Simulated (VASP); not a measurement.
Set up this calculation in VASP 6.6.1, as the native input.

```
Task                   : single point
Functional             : LDA
Potentials or basis    : VASP PAW LDA potentials, release 64 (Sc_sv, Ga_d)
Cutoff                 : 520 eV
k mesh                 : 9 × 9 × 9
Occupations            : fermi-dirac, width 0.05 eV
Spin                   : no spin polarisation
Dipole correction      : no
Further INCAR settings : ALGO = Normal; EDIFF = 1e-06; NBANDS = 33
```

The structure of ScGa3 lies in POSCAR:

```
ScGa3
1.0
    4.1359500000      0.0000000000      0.0000000000
    0.0000000000      4.1359500000      0.0000000000
    0.0000000000      0.0000000000      4.0950000000
Sc Ga
1 3
Direct
    0.0000000000      0.0000000000      0.0000000000
    0.0000000000      0.5000000000      0.5000000000
    0.5000000000      0.0000000000      0.5000000000
    0.5000000000      0.5000000000      0.0000000000
```

This cell differs from its parent crystal: equal xx and yy strain of +1 %.

These files were run (other wordings do the same):

INCAR

```
SYSTEM = ScGa3
ALGO = Normal
EDIFF = 1E-6
ENCUT = 520
ISIF = 2
ISMEAR = -1
LASPH = .True.
LCHARG = .True.
LELF = .True.
LREAL = .False.
LVHAR = .True.
LWAVE = .False.
NBANDS = 33
NELM = 80
PREC = Accurate
SIGMA = 0.05
```

KPOINTS

```
k-points
0
Gamma
  9 9 9
  0 0 0
```

Potentials or basis: VASP PAW LDA potentials, release 64 (Sc_sv, Ga_d).

Command:

```sh
$ cat potpaw_LDA.64/Sc_sv/POTCAR potpaw_LDA.64/Ga_d/POTCAR > POTCAR
$ mpirun -np 1 vasp_std > vasp.out
```

Results of the run:

```json
{
 "Pressure": "-6.5 GPa",
 "Band gap on the k mesh": "zero (bands 25 and 26 overlap by 3.12 eV)"
}
```

Caveat: the cell differs from its parent crystal (equal xx and yy strain of +1 %); the cell stands under tension.

Run time: 2.6 min on 1 thread of Intel(R) Xeon(R) Platinum 8375C CPU @ 2.90GHz (Ice Lake) (shared host), peak memory 0.26 GiB.
